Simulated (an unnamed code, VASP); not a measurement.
## GaP: VASP beside the unnamed code

```xyz
2
Lattice="0.0000 2.7254 2.7254 2.6436 0.0000 2.7254 2.6436 2.7254 0.0000" Properties=species:S:1:pos:R:3 pbc="T T T"
Ga    0.0000    0.0000    0.0000
P     1.3218    1.3627    1.3627
```

Change from the starting cell: uniaxial_x strain -3.0%.

Alike in both runs: task single point; functional HSE06; k mesh 6 × 6 × 6; no spin polarisation.

```csv
,VASP,unnamed code
version,VASP 6.6.1,unnamed code
potentials or method,"VASP PAW PBE potentials, release 64 (Ga_d, P)","plane waves, PAW"
plane-wave cutoff (eV),520,420
occupations,"gaussian, width 0.01 eV",fixed
valence electrons in the cell,18,18
```

|  | VASP | unnamed code | unnamed code less VASP |
| --- | --- | --- | --- |
| gap on the k mesh at the Fermi level (eV) | 1.97 | 1.96 | -0.003 |
| pressure (GPa) | 3.4 | 3.7 | +0.21 |
| traceless stress, the component that is largest in VASP (GPa) | 1.57 | 1.56 | -0.013 |

The unnamed code's warnings: stress exchange threshold loose, stress scf threshold loose.

Time and hardware:

|  | VASP | unnamed code |
| --- | --- | --- |
| wall time | not given | 35 s |
| run on | 1 core | 4 threads |
| processor | virtual AMD Turin | Intel Xeon at 2.7 GHz |
| launch command | `mpirun -np 1 vasp_std > vasp.out` | `dft run input.yaml --threads 4 --pin off --max-ram 4608MiB --backend cpu --events-out ev --progress --plain --runs-dir out` |

Each time is that of a single run on a host shared with other jobs, which can slow it. A run may also have computed things that aren't shown. The unnamed code was a development build. These times show the scale of the cost.
